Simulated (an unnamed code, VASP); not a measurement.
# One calculation of NiO, two programs

The input INCAR:

```
PREC = Accurate
ENCUT = 600
EDIFF = 1E-6
ISMEAR = 0
SIGMA = 0.05
LREAL = F
LASPH = T
NELM = 200
ALGO = Normal
ISIF = 2
LWAVE = F
LCHARG = T
ISPIN = 2
MAGMOM = 2 2 0 0
LORBIT = 11
LMAXMIX = 4
LDAU = T
LDAUTYPE = 2
LDAUL = 2 -1
LDAUU = 7.5 0
LDAUJ = 0 0
LDAUPRINT = 1
GGA = PS
LELF = T
LVHAR = T
NBANDS = 28
GGA_COMPAT = F
```

KPOINTS

```
regular mesh
0
Gamma
  9 9 9
```

The input POSCAR:

```
NiO
1.0
    0.0000000000      2.0913095100      2.0913095100
    2.0913095100      0.0000000000      2.0913095100
    4.1826190200      4.1826190200      0.0000000000
Ni O
2 2
Direct
    0.0000000000      0.0000000000      0.0000000000
    0.0000000000      0.0000000000      0.5000000000
    0.5000000000      0.5000000000      0.2500000000
    0.5000000000      0.5000000000      0.7500000000
```

Input for the unnamed code:

```yaml
crystal:
  lattice:
    - [0.0, 2.09130951, 2.09130951]
    - [2.09130951, 0.0, 2.09130951]
    - [4.18261902, 4.18261902, 0.0]
  atoms:
    - { symbol: Ni, position: [0.0, 0.0, 0.0], spin: 2.0 }
    - { symbol: O, position: [0.5, 0.5, 0.25] }
    - { symbol: Ni, position: [0.0, 0.0, 0.5], spin: 2.0 }
    - { symbol: O, position: [0.5, 0.5, 0.75] }
basis:
  ecutwfc: 420
  ecutrho_ratio: 4
kpoints:
  mp_grid: { grid: [9, 9, 9] }
hamiltonian:
  xc: pbesol
  hubbard:
    sites: [{ site: 0, l: d, u_eff: 7.5 }, { site: 2, l: d, u_eff: 7.5 }]
scf:
  occupations: { method: gaussian, width: 0.05 }
  lower_state_search: "off"
  max_iter: 150
output:
  forces: true
  stress: true
  eigenvalues: true
  populations: true
  hubbard: { sites: [{ site: 0, l: d }, { site: 2, l: d }] }
magnetization:
  spin_polarized: true
```

Alike in both runs: task single point; functional PBEsol; k mesh 9 × 9 × 9; occupations gaussian, width 0.05 eV; collinear spin; Hubbard terms Ni d U = 7.5 eV.

|  | VASP | unnamed code |
| --- | --- | --- |
| version | VASP 6.6.1 | unnamed code |
| potentials or method | VASP PAW PBE potentials, release 64 (Ni, O) | scalar-relativistic, plane waves, PAW |
| plane-wave cutoff (eV) | 600 | 420 |
| valence electrons in the cell | 32 | 48 |

```csv
,VASP,unnamed code,unnamed code less VASP
gap on the k mesh at the Fermi level (eV),2.84,2.25,-0.590
least direct gap on the mesh (eV),2.84,2.25,-0.590
pressure (GPa),-10.2,3.9,+14.08
net moment per atom (μB),1.00,1.00,0.000
size of the moment on the site where the two differ most (μB),1.86,1.74,-0.120
```

VASP's potentials were made for PBE, not for PBEsol. Site moments also hang on the region over which each program counts them. The programs project onto different local orbitals, so the same U acts differently, and such runs can settle in different states. VASP's potentials hold 32 valence electrons a cell and the unnamed code's 48, so a difference there can come from the potentials and not from the codes.

Time and hardware:

- unnamed code: 5.8 s of wall time on 2 threads of an Intel Xeon 6975P-C (Granite Rapids), started by `dft run input.yaml --threads 2 --pin off --max-ram 3072MiB --backend cpu --events-out ev --progress --plain --runs-dir out`.

Each run was timed once on a shared host, so it is rough. A time includes anything else that the run computed. The unnamed code was a development build. These times show the scale of the cost.
